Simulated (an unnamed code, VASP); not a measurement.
## RbBr: VASP beside the unnamed code

```xyz
2
Lattice="4.2199 0.0000 0.0000 -2.1100 3.6546 0.0000 0.0000 0.0000 5.9133" Properties=species:S:1:pos:R:3 pbc="T T T"
Rb    0.0000    0.0000    2.9566
Br    0.0000    0.0000    0.0000
```

Alike in both runs: task relaxation of cell and atoms; functional PBE; k mesh 4 × 4 × 3; occupations gaussian, width 0.15 eV; no spin polarisation.

|  | VASP | unnamed code |
| --- | --- | --- |
| version | VASP 6.6.1 | unnamed code |
| potentials or method | VASP PAW PBE potentials, release 64 (Rb_sv, Br), cutoff 500 eV | scalar-relativistic, plane waves, PAW |
| valence electrons in the cell | 16 | 16 |

```tsv
	VASP	unnamed code	unnamed code less VASP
gap on the k mesh at the Fermi level, each at its own relaxed structure (eV)	3.19	2.41	-0.777
relaxed volume (Å³/atom)	116.30	74.24	-42.061
relaxed cell length with the largest relative difference (Å)	6.525	5.252	-1.2734
```

One of these differences is far larger than is usual between the two programs; its cause wasn't traced.

The k mesh is coarse, so the values compare programs but aren't converged. Noted on VASP's run: the volume moved by over 15 %.

Run times:

|  | VASP | unnamed code |
| --- | --- | --- |
| wall time | not given | 12 s |
| run on | 1 core | 1 thread |
| processor | Intel Xeon 8259CL | Arm Neoverse N1 |
| launch command | `mpirun -np 1 vasp_std > vasp.out` | `dft run input.yaml --threads 1 --pin off --max-ram 2560MiB --backend cpu --events-out ev --progress --plain --runs-dir out` |

Each time is that of a single run on a host shared with other jobs, which can slow it. The unnamed code's time covers its whole relaxation, of 7 steps. The unnamed code was a development build.
